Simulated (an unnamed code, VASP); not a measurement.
## Al2InSb3: VASP beside the unnamed code

```
Al In Sb
1.0
     4.10774    0.00000    0.00000
    -2.05387    3.55741    0.00000
     0.00000    0.00000   10.06188
Al In Sb
2 1 3
Direct
  0.33333 0.66667 0.41667
  0.66667 0.33333 0.08333
  0.00000 0.00000 0.75000
  0.00000 0.00000 0.00000
  0.33333 0.66667 0.66667
  0.66667 0.33333 0.33333
```

Alike in both runs: task relaxation of cell and atoms; functional PBE; k mesh 6 × 6 × 2; occupations gaussian, width 0.1 eV; no spin polarisation.

|  | VASP | unnamed code |
| --- | --- | --- |
| version | VASP 6.6.1 | unnamed code |
| potentials or method | VASP PAW PBE potentials, release 64 (Al, In_d, Sb) | scalar-relativistic, plane waves, PAW |
| plane-wave cutoff (eV) | 500 | 420 |
| valence electrons in the cell | 34 | 64 |

The unnamed code gave:

- gap on the k mesh at the Fermi level, each at its own relaxed structure (eV): 0.46
- relaxed volume (Å³/atom): 32.01
- relaxed length of the cell vector where the two differ most in proportion (Å): 4.487

Question: Estimate VASP's values.

Answer: gap on the k mesh at the Fermi level, each at its own relaxed structure (eV): 0.45; relaxed volume (Å³/atom): 32.20; relaxed length of the cell vector where the two differ most in proportion (Å): 4.500.

VASP's potentials hold 34 valence electrons a cell and the unnamed code's 64, so a difference there can come from the potentials and not from the codes.

Neither program's run includes spin-orbit coupling. Noted on VASP's run: the volume moved by over 15 %.

Cost of the runs:

|  | VASP | unnamed code |
| --- | --- | --- |
| wall time | not given | 133 s |
| run on | 1 core | 1 thread |
| processor | Intel Xeon 8481C | Intel Xeon at 2.5 GHz (Skylake/Cascade Lake) |
| launch command | `mpirun -np 1 vasp_std > vasp.out` | `dft run input.yaml --threads 1 --pin off --max-ram 2560MiB --backend cpu --events-out ev --progress --plain --runs-dir out` |

Each run was timed once on a host shared with other jobs, which can slow it. The unnamed code's time covers its whole relaxation, of 6 steps. The unnamed code was a development build. These times show the scale of the cost.
